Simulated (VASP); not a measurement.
Input of a VASP 6.6.1 run:

Contents of INCAR:

```
SYSTEM = AlB16N16
PREC = Accurate ; ENCUT = 520
EDIFF = 1E-6 ; ISMEAR = 0
SIGMA = 0.02 ; LREAL = Auto
LASPH = .TRUE. ; NELM = 200
ALGO = Normal ; ISIF = 2
LWAVE = .FALSE. ; LCHARG = .FALSE.
ISPIN = 2 ; MAGMOM = 0 0 0 0 0 0 0 0 0 0 0 0 0 0 0 0 0 0 0 0 0 0 0 0 0 0 0 0 0 0 0 0 0.18
LORBIT = 11 ; GGA = PE
NBANDS = 92 ; GGA_COMPAT = .FALSE.
NELMDL = -8
```

The input KPOINTS:

```
regular mesh
0
G
  1 1 1
  0 0 0
```

Contents of POSCAR:

```
AlB16N16
1.0
   10.0400000000      0.0000000000      0.0000000000
   -5.0200000000      8.6948950000      0.0000000000
    0.0000000000      0.0000000000     12.0000000000
B N Al
16 16 1
Direct
   -0.0019540596     -0.0003698722      0.0844976667
   -0.0011109774      0.2519435830      0.0878580000
   -0.0023313762      0.5006322676      0.0809143333
   -0.0024154512      0.7501694960      0.0808209167
    0.2475945121      0.0001700998      0.0812981667
    0.2477957929      0.2507250519      0.0805585000
    0.2477487296      0.5004542321      0.0784441667
    0.2475203233      0.7502478178      0.0802466667
    0.4971547987      0.0000894778      0.0815340833
    0.4974455641      0.2502309689      0.0798795000
    0.4974625799      0.5002833272      0.0779563333
    0.4972581100      0.7499666183      0.0782775000
    0.7458057951     -0.0012866170      0.0874941667
    0.7473894121      0.2504491429      0.0823535000
    0.7475365289      0.5003003487      0.0794432500
    0.7470556746      0.7499384409      0.0799524167
    0.1640773230      0.0836281519      0.0826961667
    0.1649108381      0.3341565367      0.0797225000
    0.1641764373      0.5837245878      0.0799418333
    0.1641208497      0.8336588308      0.0809670000
    0.4140269503      0.0835527054      0.0807525833
    0.4142409081      0.3335608998      0.0789690833
    0.4141755722      0.5835503476      0.0770817500
    0.4140758368      0.8336158171      0.0800614167
    0.6638871897      0.0836654152      0.0839414167
    0.6641387862      0.3335827517      0.0797902500
    0.6641781879      0.5834860570      0.0785619167
    0.6635853396      0.8328246632      0.0789861667
    0.9141296339      0.0836098653      0.0910031667
    0.9141130790      0.3339803413      0.0832178333
    0.9142080037      0.5837564456      0.0800435833
    0.9141180127      0.8336633162      0.0819957500
    0.8913196071      1.1046362262      0.3049041667
```

Potentials or basis: VASP PAW PBE potentials, release 64 (B, N, Al).

Command:

```bash
$ cat potpaw_PBE.64/B/POTCAR potpaw_PBE.64/N/POTCAR potpaw_PBE.64/Al/POTCAR > POTCAR
$ mpirun -np 1 vasp_gam > vasp.out
```

Predict the site moments.

B -0.00, +0.02, +0.00, +0.01 (each value once); N -0.00, +0.01, +0.00 (each value once); Al +0.12 μB.

What does it give for the largest force?

0.023 eV/Å.

Estimate the net moment.

1.00 μB per cell.

Forces in eV/Å, atoms in the order of the input:
```
B   -0.003  0.015  0.013
B    0.018 -0.008 -0.007
B    0.001 -0.004  0.004
B    0.002 -0.003 -0.003
B   -0.001  0.000  0.001
B   -0.003 -0.006  0.006
B    0.003 -0.001  0.010
B    0.000 -0.001  0.000
B   -0.001  0.003 -0.003
B    0.002  0.000 -0.001
B    0.000 -0.001  0.003
B    0.008  0.000 -0.003
B    0.012  0.016 -0.004
B    0.000  0.000 -0.001
B   -0.003 -0.004  0.000
B   -0.006 -0.002 -0.007
N    0.000  0.010 -0.010
N    0.005  0.002 -0.008
N    0.000 -0.002 -0.005
N   -0.003  0.001  0.001
N   -0.001  0.002 -0.001
N    0.002  0.002 -0.005
N    0.003  0.002 -0.008
N    0.000 -0.001  0.004
N   -0.006  0.003 -0.001
N    0.000  0.007 -0.001
N    0.002  0.002 -0.001
N    0.005 -0.014  0.007
N   -0.011 -0.009  0.018
N   -0.014 -0.003  0.008
N   -0.005  0.002  0.000
N   -0.009 -0.009  0.003
Al   0.004  0.001 -0.010
```

Caveat: the k points lie up to 0.72 Å⁻¹ apart; there is no dipole correction, which matters where the two faces differ.

Cost: the PBE single point behind this (33 atoms in its input) took 22 min (wall time) on one MPI rank of Intel Xeon 8259CL. The host was shared with other jobs.
